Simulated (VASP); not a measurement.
# PbSe (Fm-3m) in VASP: further runs, part 2 of 2

VASP 6.6.1. The steps go on from the part before.

### Step 4. Relaxation of cell and atoms, PBE, target pressure 10 GPa, at which the enthalpy is minimised

This run uses another cell than the first one, of 28.67 Å³/atom.

The input, INCAR:

```
ALGO = Normal
EDIFF = 1E-7
EDIFFG = -0.01
ENCUT = 500
GGA = PE
GGA_COMPAT = F
IBRION = 2
ISIF = 3
ISMEAR = 0
LASPH = T
LCHARG = F
LREAL = F
LWAVE = F
NELM = 120
NELMIN = 4
NSW = 80
PREC = Accurate
PSTRESS = 100.0
SIGMA = 0.01
```

The input, KPOINTS:

```
k-points
0
Gamma
  6 6 6
```

The input, POSCAR:

```
PbSe
1.0
    0.0000000000      3.0606500000      3.0606500000
    3.0606500000      0.0000000000      3.0606500000
    3.0606500000      3.0606500000      0.0000000000
Pb Se
1 1
Direct
    0.0000000000      0.0000000000      0.0000000000
    0.5000000000      0.5000000000      0.5000000000
```

Potentials or basis: VASP PAW PBE potentials, release 64 (Pb_d, Se).

Launch:

```console
> cat potpaw_PBE.64/Pb_d/POTCAR potpaw_PBE.64/Se/POTCAR > POTCAR
> mpirun -np 1 vasp_std > vasp.out
```

OUTCAR:

```text
EDIFF = 1E-7
   EDIFFG = -0.01
   ENCUT = 500
   GGA = PE
   IBRION = 2
   ISIF = 3
   ISMEAR = 0
   LASPH = T
   LREAL = F
   NELM = 120
   NELMIN = 4
   NSW = 80
   PREC = Accurate
   PSTRESS = 100.0

 ion  position               nearest neighbor table
   1  0.000  0.000  0.000-   2 3.06   2 3.06   2 3.06   2 3.06   2 3.06   2 3.06
   2  0.500  0.500  0.500-   1 3.06   1 3.06   1 3.06   1 3.06   1 3.06   1 3.06

  LATTYP: Found a face centered cubic cell.
 ALAT       =     6.1213000000

  Lattice vectors:

 A1 = (   0.0000000000,   3.0606500000,   3.0606500000)
 A2 = (   3.0606500000,   0.0000000000,   3.0606500000)
 A3 = (   3.0606500000,   3.0606500000,   0.0000000000)

Analysis of symmetry for initial positions (statically):
=====================================================================
 Subroutine PRICEL returns:
 Original cell was already a primitive cell.

 Routine SETGRP: Setting up the symmetry group for a
 face centered cubic supercell.

 Subroutine GETGRP returns: Found 48 space group operations
 (whereof 48 operations were pure point group operations)
 out of a pool of 48 trial point group operations.

The static configuration has the point symmetry O_h .

Analysis of symmetry for dynamics (positions and initial velocities):
=====================================================================
 Subroutine PRICEL returns:
 Original cell was already a primitive cell.

 Routine SETGRP: Setting up the symmetry group for a
 face centered cubic supercell.

 Subroutine GETGRP returns: Found 48 space group operations
 (whereof 48 operations were pure point group operations)
 out of a pool of 48 trial point group operations.

The dynamic configuration has the point symmetry O_h .

 Subroutine INISYM returns: Found 48 space group operations
 (whereof 48 operations are pure point group operations),
 and found     1 'primitive' translations

----------------------------------------------------------------------------------------

                                     Primitive cell

  volume of cell :      57.3418

  direct lattice vectors                    reciprocal lattice vectors
[... 90 lines left out ...]
   NUPDOWN=      -1.0000    fix difference up-down
   EMIN   =  10.00;   EMAX   =-10.00  energy-range for DOS
   EFERMI =   0.00;   METHOD = LEGACY
   ISMEAR =     0;   SIGMA  =   0.01  broadening in eV -4-tet -1-fermi 0-gaus
   EFERMI_NEDOS =   21; number of points for ismear=-14 and -15
   IALGO  =     38    algorithm
   IMIX   =      4    mixing-type and parameters
     AMIX     =   0.40;   BMIX     =  1.00
     AMIX_MAG =   1.60;   BMIX_MAG =  1.00
  volume/ion in A,a.u.               =      28.67       193.48
  Fermi-wavevector in a.u.,A,eV,Ry     =   1.152377  2.177676 18.068159  1.327972
  Thomas-Fermi vector in A             =   2.289028
   LORBIT       =      0    0 simple, 1 ext, 2 COOP (PROOUT), +10 PAW based schemes
   GGA     = PE    functional components
   LHFCALC =     F    Hartree Fock is set to
   AEXX    =    0.0000 exact exchange contribution
   IVDW    =     0    specifies the selected vdW correction
   LEPSILON=     F    determine dielectric tensor
   LRPA    =     F    only Hartree local field effects (RPA)
 conjugate gradient relaxation of ions
 non-spin polarized calculation
 Gauss-broadening in eV      SIGMA  =   0.01
  energy-cutoff  :      500.00
  volume of cell :       57.34
 maximum number of plane-waves:      1470
   NGX = 15   NGY = 15   NGZ = 15

--------------------------------------- Ionic step        1  -------------------------------------------

 number of electron      20.0000000 magnetization

 Free energy of the ion-electron system (eV)
  ---------------------------------------------------
  ext. energy  EPLUGINS =         0.00000000
  ---------------------------------------------------
  free energy    TOTEN  =        -8.18129236 eV

  energy without entropy =       -8.18129236  energy(sigma->0) =       -8.18129236

 E-fermi :   5.1183     XC(G=0):  -9.5313

 val. band max:        5.0676614309   @ k =   0.5000   0.0000   0.0000
 cond. band min:       5.3600624597   @ k =   0.5000   0.0000   0.0000
 fundamental gap:      0.2924010289
 Fermi energy:         5.1182817020

 k-point     1 :       0.0000    0.0000    0.0000
  band No.  band energies     occupation
      1     -11.7676      2.00000
      2     -11.7676      2.00000
      3     -11.7676      2.00000
      4     -11.7637      2.00000
      5     -11.7637      2.00000
      6      -8.5279      2.00000
      7      -1.2362      2.00000
      8       3.1879      2.00000
      9       3.1879      2.00000
     10       3.1879      2.00000
     11       9.7803      0.00000
     12       9.7803      0.00000
     13       9.7803      0.00000
     14      11.5839      0.00000
[... 366 lines left out ...]
--------------------------------------- Ionic step        4  -------------------------------------------

 number of electron      19.9999996 magnetization

 Free energy of the ion-electron system (eV)
  ---------------------------------------------------
  ext. energy  EPLUGINS =         0.00000000
  ---------------------------------------------------
  free energy    TOTEN  =        -7.95701867 eV

  energy without entropy =       -7.95701867  energy(sigma->0) =       -7.95701867

 E-fermi :   6.6196     XC(G=0): -10.0687

 val. band max:        6.5210038319   @ k =   0.5000   0.0000   0.0000
 cond. band min:       6.6617332636   @ k =   0.5000   0.0000   0.0000
 fundamental gap:      0.1407294317
 Fermi energy:         6.6195587471

 k-point     1 :       0.0000    0.0000    0.0000
  band No.  band energies     occupation
      1     -10.5418      2.00000
      2     -10.5418      2.00000
      3     -10.5382      2.00000
      4     -10.5382      2.00000
      5     -10.5382      2.00000
      6      -8.1023      2.00000
      7       0.4239      2.00000
      8       4.1031      2.00000
      9       4.1031      2.00000
     10       4.1031      2.00000
     11      11.4912      0.00000
     12      11.4912      0.00000
     13      11.4912      0.00000
     14      12.7835      0.00000
[... 286 lines left out ...]
  energy  without entropy=       -7.9570186722  energy(sigma->0) =       -7.95701867

  enthalpy is  TOTEN    =        -4.7573947766 eV   P V=        3.1996238956

 reached required accuracy - stopping structural energy minimisation
```

OSZICAR:

```text
N       E                     dE             d eps       ncg     rms          rms(c)
DAV:   1     0.153806478941E+03    0.15381E+03   -0.95164E+03   456   0.141E+03
DAV:   2     0.452064796894E+01   -0.14929E+03   -0.14660E+03   460   0.345E+02
DAV:   3    -0.814570631184E+01   -0.12666E+02   -0.12622E+02   592   0.105E+02
[... 40 lines left out ...]
DAV:   4    -0.795701669714E+01   -0.48051E-05   -0.19270E-05   454   0.535E-02    0.545E-03
DAV:   5    -0.795701928036E+01   -0.25832E-05   -0.29180E-06   564   0.246E-02    0.141E-03
DAV:   6    -0.795701881134E+01    0.46901E-06   -0.15388E-07   314   0.666E-03    0.513E-04
DAV:   7    -0.795701863957E+01    0.17177E-06   -0.36606E-08   242   0.243E-03    0.126E-04
DAV:   8    -0.795701867217E+01   -0.32592E-07   -0.10892E-08   236   0.193E-03
   4 F= -.47573948E+01 E0= -.47573948E+01  d E =-.155092E+00
```

CONTCAR:

```text
PbSe
   1.00000000000000
     0.0000000000000000    2.9484459630696840    2.9484459630696840
     2.9484459630696840    0.0000000000000000    2.9484459630696840
     2.9484459630696840    2.9484459630696840    0.0000000000000000
  Pb              Se
     1     1
Direct
     0.0000000000000000    1.0000000000000000    1.0000000000000000
     0.5000000000000000    0.5000000000000000    0.5000000000000000

  0.00000000E+00  0.00000000E+00  0.00000000E+00
  0.00000000E+00  0.00000000E+00  0.00000000E+00
```

It took 61 s on 1 thread of Intel Xeon 8481C, shared host; peak memory 0.19 GiB.

Results:

| Item | Value |
| --- | --- |
| Free energy | -7.9570 eV |
| Relaxed volume | 25.63 Å³/atom |
| Relaxed cell | a = 4.170 Å, b = 4.170 Å, c = 4.170 Å, α = 60.00°, β = 60.00°, γ = 60.00° |
| Space group after relaxing (to 0.1 Å) | Fm-3m (No. 225) |
| Energy change on relaxing (the run minimises the enthalpy) | +112.1 meV/atom |
| Ionic steps | 4 |
| Pressure after relaxing | 10.0 GPa |
| Band gap on the k mesh | 0.14 eV |

The path:
```csv
step,energy change (eV),largest force (eV/Å),pressure (GPa),volume (Å³)
1,0.0000,0.0000,2.37,57.34
2,0.6322,0.0000,19.68,46.75
3,0.2158,0.0000,9.74,51.40
4,0.2243,0.0000,9.97,51.26
```

Final structure:
```
Pb Se
1.0
     0.00000    2.94845    2.94845
     2.94845    0.00000    2.94845
     2.94845    2.94845    0.00000
Pb Se
1 1
Direct
  0.00000 0.00000 0.00000
  0.50000 0.50000 0.50000
```

Levels at points of the mesh, in eV from the valence-band top:
| k point | band 6 | band 7 | band 8 | band 9 | band 10 | band 11 | band 12 | band 13 | band 14 |
| --- | --- | --- | --- | --- | --- | --- | --- | --- | --- |
| (0.00, 0.00, 0.00) | -14.62 | -6.10 | -2.42 | -2.42 | -2.42 | 4.97 | 4.97 | 4.97 | 6.26 |
| (0.50, 0.00, 0.00) | -13.27 | -9.51 | -1.91 | -1.91 | 0.00 | 0.14 | 1.44 | 1.44 | 8.68 |
| (0.50, 0.50, 0.00) | -12.69 | -7.59 | -5.98 | -3.98 | -3.98 | 3.19 | 6.06 | 6.06 | 6.54 |

Caveat: the cell is relaxed towards a set pressure, so the run minimises the enthalpy, not the energy; spin-orbit coupling is left out, which moves the levels of the heavy elements. A k mesh can miss the band edges.

### Step 5. Relaxation of cell and atoms, PBE, target pressure 20 GPa, at which the enthalpy is minimised

This run uses another cell than the first one, of 28.67 Å³/atom.

The input, INCAR:

```
SYSTEM = PbSe
  PREC = Accurate
  ENCUT = 500
  EDIFF = 1E-7
  ISMEAR = 0
  SIGMA = 0.01
  LREAL = .FALSE.
  LASPH = .TRUE.
  NELM = 120
  ALGO = Normal
  ISIF = 3
  LWAVE = .FALSE.
  LCHARG = .FALSE.
  GGA = PE
  IBRION = 2
  NSW = 80
  EDIFFG = -0.01
  PSTRESS = 200.0
  GGA_COMPAT = .FALSE.
  NELMIN = 4
```

The input, KPOINTS:

```
regular mesh
0
G
  6 6 6
  0 0 0
```

POSCAR is that of step 4.

Potentials or basis: VASP PAW PBE potentials, release 64 (Pb_d, Se).

Launch:

```console
> cat potpaw_PBE.64/Pb_d/POTCAR potpaw_PBE.64/Se/POTCAR > POTCAR
> mpirun -np 1 vasp_std > vasp.out
```

OUTCAR:

```text
SYSTEM = PbSe
   PREC = Accurate
   ENCUT = 500
   EDIFF = 1E-7
   ISMEAR = 0
   LREAL = .FALSE.
   LASPH = .TRUE.
   NELM = 120
   ISIF = 3
   GGA = PE
   IBRION = 2
   NSW = 80
   EDIFFG = -0.01
   PSTRESS = 200.0
   NELMIN = 4

 ion  position               nearest neighbor table
   1  0.000  0.000  0.000-   2 3.06   2 3.06   2 3.06   2 3.06   2 3.06   2 3.06
   2  0.500  0.500  0.500-   1 3.06   1 3.06   1 3.06   1 3.06   1 3.06   1 3.06

  LATTYP: Found a face centered cubic cell.
 ALAT       =     6.1213000000

  Lattice vectors:

 A1 = (   0.0000000000,   3.0606500000,   3.0606500000)
 A2 = (   3.0606500000,   0.0000000000,   3.0606500000)
 A3 = (   3.0606500000,   3.0606500000,   0.0000000000)

Analysis of symmetry for initial positions (statically):
=====================================================================
 Subroutine PRICEL returns:
 Original cell was already a primitive cell.
[... 153 lines left out ...]

 number of electron      20.0000000 magnetization

 Free energy of the ion-electron system (eV)
  ---------------------------------------------------
  ext. energy  EPLUGINS =         0.00000000
  ---------------------------------------------------
  free energy    TOTEN  =        -8.18129236 eV

  energy without entropy =       -8.18129236  energy(sigma->0) =       -8.18129236

 E-fermi :   5.1183     XC(G=0):  -9.5313

 val. band max:        5.0676614309   @ k =   0.5000   0.0000   0.0000
 cond. band min:       5.3600624597   @ k =   0.5000   0.0000   0.0000
 fundamental gap:      0.2924010289
 Fermi energy:         5.1182817020
[... 700 lines left out ...]
--------------------------------------- Ionic step        5  -------------------------------------------

 number of electron      20.0000000 magnetization

 Free energy of the ion-electron system (eV)
  ---------------------------------------------------
  ext. energy  EPLUGINS =         0.00000000
  ---------------------------------------------------
  free energy    TOTEN  =        -7.53412241 eV

  energy without entropy =       -7.53412241  energy(sigma->0) =       -7.53412241

 E-fermi :   7.7240     XC(G=0): -10.5335

 val. band max:        7.6063734990   @ k =   0.5000   0.0000   0.0000
 cond. band min:       8.2204232131   @ k =   0.5000   0.0000   0.0000
 fundamental gap:      0.6140497141
 Fermi energy:         7.7240402311
[... 303 lines left out ...]
  energy  without entropy=       -7.5341224109  energy(sigma->0) =       -7.53412241

  enthalpy is  TOTEN    =        -1.7138987561 eV   P V=        5.8202236548

 reached required accuracy - stopping structural energy minimisation
```

OSZICAR:

```text
N       E                     dE             d eps       ncg     rms          rms(c)
DAV:   1     0.153806478941E+03    0.15381E+03   -0.95164E+03   456   0.141E+03
DAV:   2     0.452064796894E+01   -0.14929E+03   -0.14660E+03   460   0.345E+02
DAV:   3    -0.814570631184E+01   -0.12666E+02   -0.12622E+02   592   0.105E+02
[... 56 lines left out ...]
DAV:   4    -0.753411819103E+01   -0.87742E-05   -0.48960E-05   454   0.876E-02    0.826E-03
DAV:   5    -0.753412316198E+01   -0.49709E-05   -0.68185E-06   556   0.380E-02    0.213E-03
DAV:   6    -0.753412285308E+01    0.30890E-06   -0.38863E-07   460   0.842E-03    0.876E-04
DAV:   7    -0.753412232026E+01    0.53282E-06   -0.80830E-08   316   0.270E-03    0.213E-04
DAV:   8    -0.753412241090E+01   -0.90635E-07   -0.11230E-08   224   0.150E-03
   5 F= -.17138988E+01 E0= -.17138988E+01  d E =-.690585E+00
```

Wall time 45 s (1 thread of Intel Xeon (Emerald Rapids), shared host); peak memory 0.19 GiB.

What came out:

* Free energy: -7.5341 eV
* Relaxed volume: 23.31 Å³/atom
* Relaxed cell: a = 4.040 Å, b = 4.040 Å, c = 4.040 Å, α = 60.00°, β = 60.00°, γ = 60.00°
* Space group after relaxing (to 0.1 Å): Fm-3m (No. 225)
* Energy change on relaxing (the run minimises the enthalpy): +323.6 meV/atom
* Ionic steps: 5
* Pressure after relaxing: 20.0 GPa
* Band gap on the k mesh: 0.61 eV

Step by step:
| step | energy change (eV) | largest force (eV/Å) | pressure (GPa) | volume (Å³) |
| --- | --- | --- | --- | --- |
| 1 | 0.0000 | 0.0000 | 2.37 | 57.34 |
| 2 | 3.9087 | 0.0000 | 82.74 | 34.95 |
| 3 | 0.5601 | 0.0000 | 18.10 | 47.36 |
| 4 | 0.6230 | 0.0000 | 19.48 | 46.82 |
| 5 | 0.6472 | 0.0000 | 20.01 | 46.63 |

Final structure:
```
Pb Se
1.0
     0.00000    2.85669    2.85669
     2.85669    0.00000    2.85669
     2.85669    2.85669    0.00000
Pb Se
1 1
Direct
  0.00000 0.00000 0.00000
  0.50000 0.50000 0.50000
```

Caveat: the cell is relaxed towards a set pressure, so the run minimises the enthalpy, not the energy; the volume moved by over 15 % at a fixed basis, so the end points are rough; spin-orbit coupling is left out, which moves the levels of the heavy elements.

### Step 6. Summary

| task | cell | gap on the mesh (eV) | pressure (GPa) |
| --- | --- | --- | --- |
| single point | a = 4.040 Å, angles 60.0°, 2 atoms | 0.62 | 20.0 |
| single point | a = 4.268 Å, angles 60.0°, 2 atoms | 0.14 | 5.0 |
| relaxation of cell and atoms | relaxed to 10 GPa from a = 4.328 Å, angles 60.0°, 2 atoms | 0.14 | 10.0 |
| relaxation of cell and atoms | relaxed to 20 GPa from a = 4.328 Å, angles 60.0°, 2 atoms | 0.61 | 20.0 |

Alike in all rows: level PBE; potentials or basis VASP PAW PBE potentials, release 64 (Pb_d, Se); no spin polarisation; k mesh 6 × 6 × 6; cutoff (eV) 500; smearing gaussian 0.01 eV.

Caveats: spin-orbit coupling is left out, which moves the levels of the heavy elements; the cell stands under pressure (at least some runs); the cell is relaxed towards a set pressure, so the run minimises the enthalpy, not the energy (at least some runs); the volume moved by over 15 % at a fixed basis, so the end points are rough (at least some runs).

Total energies depend on the potentials used, so only differences within one code and one set of settings carry meaning.
